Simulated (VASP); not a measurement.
A run of VASP 6.6.1 is set up as follows.

File INCAR:

```
SYSTEM = InAs
PREC     = Accurate       ! precision mode
ENCUT    = 500            ! plane-wave cutoff, eV
EDIFF    = 1E-6           ! SCF threshold, eV
ISMEAR   = 0              ! smearing method
SIGMA    = 0.05           ! smearing width, eV
LREAL    = .False.        ! projectors in reciprocal space
LASPH    = .True.         ! aspherical terms in the spheres
NELM     = 120            ! most SCF steps
ALGO     = Normal         ! electronic algorithm
ISIF     = 2              ! what is computed and relaxed
LWAVE    = .False.        ! write WAVECAR
LCHARG   = .False.        ! write CHGCAR
GGA      = PE             ! functional
NBANDS   = 16             ! bands
GGA_COMPAT= .False.
```

The input KPOINTS:

```
regular mesh
0
Gamma
  14 14 14
  0 0 0
```

POSCAR

```
InAs
1.0
    0.0000000000      3.0512524973      3.0512524973
    3.0512524973      0.0000000000      3.0512524973
    3.0512524973      3.0512524973      0.0000000000
In As
1 1
Direct
    0.0000000000      0.0000000000      0.0000000000
    0.2500000000      0.2500000000      0.2500000000
```

Potentials or basis: VASP PAW PBE potentials, release 64 (In_d, As).

The run is started by

```sh
$ cat potpaw_PBE.64/In_d/POTCAR potpaw_PBE.64/As/POTCAR > POTCAR
$ mpirun -np 1 vasp_std > vasp.out
```

(1) Predict the band gap on the k mesh.

(2) Estimate the pressure.

Results:

(1) zero (filled and empty bands touch).

(2) 2.2 GPa.

Caveat: semilocal functionals underestimate gaps, and a narrow one can read as zero; spin-orbit coupling is left out, which moves the levels of the heavy elements.

The PBE single point behind this (2 atoms in its input) took 45 s on one MPI rank of Intel Xeon 8481C. The host was shared with other jobs, which can slow a run.
